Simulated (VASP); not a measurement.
Crystal: TiS2.

```
Ti S
1.0
     3.42574    0.00000    0.00000
    -1.71287    2.96678    0.00000
     0.00000    0.00000   18.05176
Ti S
3 6
Cartesian
  0.0000 1.9779 9.0220
  0.0000 1.9779 15.1108
  0.0000 1.9779 2.9450
  1.7129 0.9889 10.4241
  1.7129 0.9889 16.5116
  1.7129 0.9889 4.3483
  0.0000 0.0000 13.7064
  0.0000 0.0000 1.5451
  0.0000 0.0000 7.6195
```

```yaml
Program: VASP 6.6.1
Task: relaxation of cell and atoms
Functional: PBE
Dispersion: D3(BJ)
Potentials_or_basis: VASP PAW PBE potentials, release 64 (Ti_sv, S)
Cutoff: 500 eV
k_mesh: 12 × 12 × 2
Occupations: gaussian, width 0.01 eV
Spin: no spin polarisation
```

At the start: pressure -2.3 GPa; volume 20.39 Å³/atom.

Question: How do energy, volume and symmetry change on relaxing?

Answer: Over 30 steps the energy falls by 25.9 meV/atom and the volume is 17.98 Å³/atom (-11.8 %); space group P-3m1 (No. 164, to 0.1 Å) before and after.

Step by step:
| step | energy change (eV) | largest force (eV/Å) | pressure (GPa) | volume (Å³) |
| --- | --- | --- | --- | --- |
| 1 | 0.0000 | 0.1366 | -2.34 | 183.47 |
| 2 | -0.0452 | 0.5485 | 1.35 | 175.68 |
| 3 | -0.0501 | 0.4443 | 0.43 | 177.48 |
| 4 | -0.0941 | 0.2602 | 0.08 | 175.37 |
| 5 | -0.1053 | 0.1169 | -0.13 | 173.85 |
| 6 | -0.1309 | 0.0873 | -0.36 | 172.67 |
| 7 | -0.1890 | 0.0770 | -0.92 | 169.07 |
| 8 | -0.1852 | 0.2318 | -1.31 | 161.59 |
| 9 | -0.2105 | 0.1324 | -1.03 | 166.35 |
| 10 | -0.2136 | 0.1737 | -1.19 | 164.24 |
| 11 | -0.2147 | 0.1564 | -1.13 | 165.12 |
| 12 | -0.2196 | 0.1757 | 0.87 | 160.60 |
| 13 | -0.2232 | 0.0934 | 0.06 | 162.36 |
| 14 | -0.2265 | 0.0631 | -0.01 | 161.92 |
| 15 | -0.2268 | 0.0772 | -0.05 | 161.74 |
| 16 | -0.2275 | 0.0422 | 0.06 | 161.52 |
| 17 | -0.2277 | 0.0805 | 0.16 | 161.33 |
| 18 | -0.2281 | 0.0837 | 0.10 | 161.40 |
| 19 | -0.2290 | 0.0933 | -0.09 | 161.61 |
| 20 | -0.2287 | 0.1175 | -0.46 | 162.04 |
| 21 | -0.2292 | 0.1012 | -0.24 | 161.78 |
| 22 | -0.2296 | 0.0933 | -0.21 | 161.76 |
| 23 | -0.2306 | 0.0707 | -0.14 | 161.69 |
| 24 | -0.2318 | 0.0281 | 0.02 | 161.56 |
| 25 | -0.2317 | 0.0698 | 0.33 | 161.30 |
| 26 | -0.2322 | 0.0277 | 0.17 | 161.44 |
| 27 | -0.2324 | 0.0210 | 0.08 | 161.59 |
| 28 | -0.2326 | 0.0202 | -0.06 | 161.83 |
| 29 | -0.2327 | 0.0073 | -0.02 | 161.80 |
| 30 | -0.2327 | 0.0038 | -0.01 | 161.78 |

Final structure:
```cif
data_structure
_symmetry_space_group_name_H-M 'P 1'
_symmetry_Int_Tables_number 1
_cell_length_a 3.3581
_cell_length_b 3.3581
_cell_length_c 16.5657
_cell_angle_alpha 90.000
_cell_angle_beta 90.000
_cell_angle_gamma 120.000
_cell_volume 161.78
loop_
_atom_site_label
_atom_site_type_symbol
_atom_site_fract_x
_atom_site_fract_y
_atom_site_fract_z
_atom_site_occupancy
Ti1 Ti 0.33333 0.66667 0.49997 1
Ti2 Ti 0.33333 0.66667 0.83325 1
Ti3 Ti 0.33333 0.66667 0.16678 1
S1 S 0.66667 0.33333 0.58624 1
S2 S 0.66667 0.33333 0.91954 1
S3 S 0.66667 0.33333 0.25305 1
S4 S 0.00000 0.00000 0.74698 1
S5 S 0.00000 0.00000 0.08049 1
S6 S 0.00000 0.00000 0.41369 1
```

Timing: the PBE+D3(BJ) cell relaxation behind this (9 atoms in its input) needed 1.9 h of wall time on one MPI rank of AMD EPYC 9R45 (Zen 5). Command: `mpirun -np 1 vasp_std > vasp.out`. The host was shared, so the time is rough.
